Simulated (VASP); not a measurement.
Write the native input for VASP 6.6.1 that does the following.

```yaml
Task: single point
Functional: LDA
Potentials_or_basis: VASP PAW LDA potentials, release 64 (La, Pt)
Cutoff: 500 eV
k_mesh: 6 × 6 × 6
Occupations: fermi-dirac, width 0.1 eV
Spin: no spin polarisation
Dipole_correction: no
Further_INCAR_settings: ALGO = Normal; EDIFF = 1e-06; NBANDS = 28
```

The structure of LaPt3 lies in POSCAR:

```
LaPt3
1.0
    4.0745000000      0.0000000000      0.0000000000
    0.0000000000      4.0745000000      0.0000000000
    0.0000000000      0.0000000000      4.0745000000
La Pt
1 3
Direct
    0.0000000000      0.0000000000      0.0000000000
    0.0000000000      0.5000000000      0.5000000000
    0.5000000000      0.0000000000      0.5000000000
    0.5000000000      0.5000000000      0.0000000000
```

These files were run (other wordings do the same):

INCAR

```
SYSTEM = LaPt3
  PREC = Accurate
  ENCUT = 500
  EDIFF = 1E-6
  ISMEAR = -1
  SIGMA = 0.1
  LREAL = .False.
  LASPH = .True.
  NELM = 200
  ALGO = Normal
  ISIF = 2
  LWAVE = .False.
  LCHARG = .False.
  GGA = CA
  NBANDS = 28
  GGA_COMPAT = .False.
  LMAXMIX = 6
```

KPOINTS

```
regular mesh
0
Gamma
  6 6 6
  0 0 0
```

Potentials or basis: VASP PAW LDA potentials, release 64 (La, Pt).

The run is started by

```sh
$ cat potpaw_LDA.64/La/POTCAR potpaw_LDA.64/Pt/POTCAR > POTCAR
$ mpirun -np 1 vasp_std > vasp.out
```

It gave:

The pressure is 9.9 GPa and the band gap on the k mesh is zero (an odd number of electrons rules out a gap without spin polarisation).

Caveat: the cell stands under pressure; spin-orbit coupling is left out, which moves the levels of the heavy elements.

It used 44 s of CPU time on 1 thread of Intel(R) Xeon(R) Processor (Emerald Rapids), on a shared host.
